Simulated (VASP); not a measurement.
A run of VASP 6.6.1 is set up as follows.

INCAR

```
  PREC = Accurate
  ENCUT = 520
  EDIFF = 1E-6
  ISMEAR = 0
  SIGMA = 0.01
  LREAL = F
  LASPH = T
  NELM = 150
  ALGO = Normal
  ISIF = 2
  LWAVE = F
  LCHARG = F
  MAGMOM = 0 0 7 0 0 0 0 0 0 0 0 0 0 0 0 0 0 0 0 0 0 0 0 0 0 0 0 0 0 0
  LORBIT = 11
  LSORBIT = T
  GGA_COMPAT = F
  LORBMOM = T
  LMAXMIX = 6
  LDAU = T
  LDAUTYPE = 2
  LDAUL = 3 -1 -1
  LDAUU = 5 0 0
  LDAUJ = 0 0 0
  LDAUPRINT = 1
  GGA = PE
  NBANDS = 59
```

File KPOINTS:

```
regular mesh
0
Gamma
  1 1 1
```

Contents of POSCAR:

```
GdH6N3
1.0
   13.9100000000      0.0000000000      0.0000000000
    0.0000000000     14.6700000000      0.0000000000
    0.0000000000      0.0000000000      9.6400000000
Gd N H
1 3 6
Direct
    0.4762149500      0.4996612100      0.5157769700
    0.6326168200      0.5007177900      0.4828143200
    0.3968217100      0.6289816000      0.5271960600
    0.3963457900      0.3706646200      0.5018381700
    0.6768188400      0.5561554200      0.4769668000
    0.6763839000      0.4458404900      0.4668049800
    0.3240409800      0.6371990500      0.5329678400
    0.4240366600      0.6935562400      0.5222489600
    0.3235082700      0.3623060700      0.5052064300
    0.4234004300      0.3067484700      0.4864937800
```

Potentials or basis: VASP PAW PBE potentials, release 64 (Gd, N, H).

Run with:

```bash
$ cat potpaw_PBE.64/Gd/POTCAR potpaw_PBE.64/N/POTCAR potpaw_PBE.64/H/POTCAR > POTCAR
$ mpirun -np 1 vasp_ncl > vasp.out
```

Problem. What does it give for the largest force?

Solution. 0.083 eV/Å.

Problem. Predict the net moment.

Solution. 6.96 μB per cell.

Forces on the atoms (eV/Å):
```
Gd  -0.002 -0.006  0.009
N   -0.041  0.002 -0.003
N    0.025 -0.024 -0.027
N    0.023  0.033 -0.011
H    0.004  0.079  0.007
H    0.006 -0.081 -0.005
H   -0.074 -0.034  0.010
H    0.065  0.034  0.009
H   -0.074  0.036  0.014
H    0.069 -0.039 -0.004
```

The state reached can hang on the start; a lower one may exist.

The PBE+U single point with spin-orbit coupling behind this (10 atoms in its input) needed 56 min of wall time on one MPI rank of Intel Xeon 6975P-C (Granite Rapids). The host was shared, so the time is rough.
